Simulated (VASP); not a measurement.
Here is a VASP 6.6.1 calculation.

INCAR

```
PREC = Accurate
ENCUT = 400
EDIFF = 1E-6
ISMEAR = 0
SIGMA = 0.02
LREAL = False
LASPH = True
NELM = 120
ALGO = Normal
ISIF = 2
LWAVE = False
LCHARG = False
LDIPOL = True
IDIPOL = 3
DIPOL = 0.5 0.5 0.500
NBANDS = 16
GGA_COMPAT = False
NELMDL = -8
```

File KPOINTS:

```
Automatic mesh
0
Gamma
  9 9 1
```

File POSCAR:

```
GaP
1.0
    3.8320000000      0.0000000000      0.0000000000
   -1.9160000000      3.3186093473      0.0000000000
    0.0000000000      0.0000000000     28.0000000000
Ga P
1 1
Direct
    0.3333333333      0.6666666667      0.5076607143
    0.6666666667      0.3333333333      0.4923392857
```

Potentials or basis: VASP PAW LDA potentials, release 64 (Ga_d, P).

The run is started by

```console
$ cat potpaw_LDA.64/Ga_d/POTCAR potpaw_LDA.64/P/POTCAR > POTCAR
$ mpirun -np 1 vasp_std > vasp.out
```

Estimate the band gap on the k mesh.

1.95 eV (least direct gap 2.07 eV).

What does it give for the largest force?

0.138 eV/Å.

Forces in eV/Å, atoms in the order of the input:
```
Ga   0.000  0.000 -0.138
P    0.000  0.000  0.138
```

The LDA single point behind this (2 atoms in its input) took 94 s of wall time on one MPI rank of Intel Xeon 8481C. The host was shared, so the time is rough.
